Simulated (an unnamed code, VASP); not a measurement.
# InGaAs in VASP and in the unnamed code

INCAR

```
PREC = Accurate
ENCUT = 400
EDIFF = 1E-6
ISMEAR = 0
SIGMA = 0.05
LREAL = False
LASPH = True
NELM = 200
ALGO = Normal
ISIF = 2
LWAVE = False
LCHARG = False
ISPIN = 2
MAGMOM = 0 0 1
LORBIT = 11
LDIPOL = True
IDIPOL = 3
DIPOL = 0.5 0.5 0.304
GGA = PE
IVDW = 12
NBANDS = 26
GGA_COMPAT = False
NELMDL = -8
```

File KPOINTS:

```
regular mesh
0
Gamma
  6 6 1
```

POSCAR

```
InGaAs
1.0
    4.3353547912      0.0000000000      0.0000000000
   -2.1676773956      3.7545273836      0.0000000000
    0.0000000000      0.0000000000     17.6695326066
In As Ga
1 1 1
Direct
    0.3333333333      0.6666666667      0.2642702957
    0.6666666667      0.3333333333      0.2263783706
    1.2222222222     -0.2222222222      0.4221692092
```

Input for the unnamed code:

```yaml
crystal:
  lattice:
    - [4.3353547912, 0.0, 0.0]
    - [-2.1676773956, 3.7545273836, 0.0]
    - [0.0, 0.0, 17.6695326066]
  atoms:
    - { symbol: In, position: [0.3333333333, 0.6666666667, 0.2642702957] }
    - { symbol: As, position: [0.6666666667, 0.3333333333, 0.2263783706] }
    - { symbol: Ga, position: [1.2222222222, -0.2222222222, 0.4221692092], spin: 1.0 }
basis:
  ecutwfc: 420
kpoints:
  mp_grid: { grid: [6, 6, 1] }
hamiltonian:
  xc: pbe
  pseudopotentials: { kind: paw, paw: { folder: soft_1 } }
  dispersion: d3bj
scf:
  occupations: { method: gaussian, width: 0.05 }
output:
  forces: true
  eigenvalues: true
  populations: true
magnetization:
  spin_polarized: true
efield:
  axis: 3
  dipole_correction: true
  ramp_width: 0.04
```

Alike in both runs: task single point; functional PBE; dispersion D3(BJ); k mesh 6 × 6 × 1; occupations gaussian, width 0.05 eV; collinear spin.

|  | VASP | unnamed code |
| --- | --- | --- |
| version | VASP 6.6.1 | unnamed code |
| potentials or method | VASP PAW PBE potentials, release 64 (In_d, As, Ga_d) | scalar-relativistic, plane waves, PAW |
| plane-wave cutoff (eV) | 400 | 420 |
| valence electrons in the cell | 31 | 41 |

```csv
,VASP,unnamed code,unnamed code less VASP
gap on the k mesh at the Fermi level (eV),none,none,-
rms of the force components (eV/Å),0.174,0.174,+0.0004
net moment per atom (μB),0.11,0.11,0.000
size of the moment on the site where the two differ most (μB),0.07,0.08,+0.010
```

Site moments also hang on the region over which each program counts them. Atom by atom the forces differ by 0.002 eV/Å (rms over components). A gap of «none» marks a metal or a gap that the smearing closes. VASP's potentials hold 31 valence electrons a cell and the unnamed code's 41, so a difference there can come from the potentials and not from the codes.

Time and hardware:

- unnamed code: 39 s of wall time on 1 thread of an Arm Neoverse V2, started by `dft run input.yaml --threads 1 --pin off --max-ram 3072MiB --backend cpu --events-out ev --progress --plain --runs-dir out`.

Each time is that of a single run on a shared host, so it is rough. A run may also have computed things that aren't shown. The unnamed code was a development build. These times show the scale of the cost.
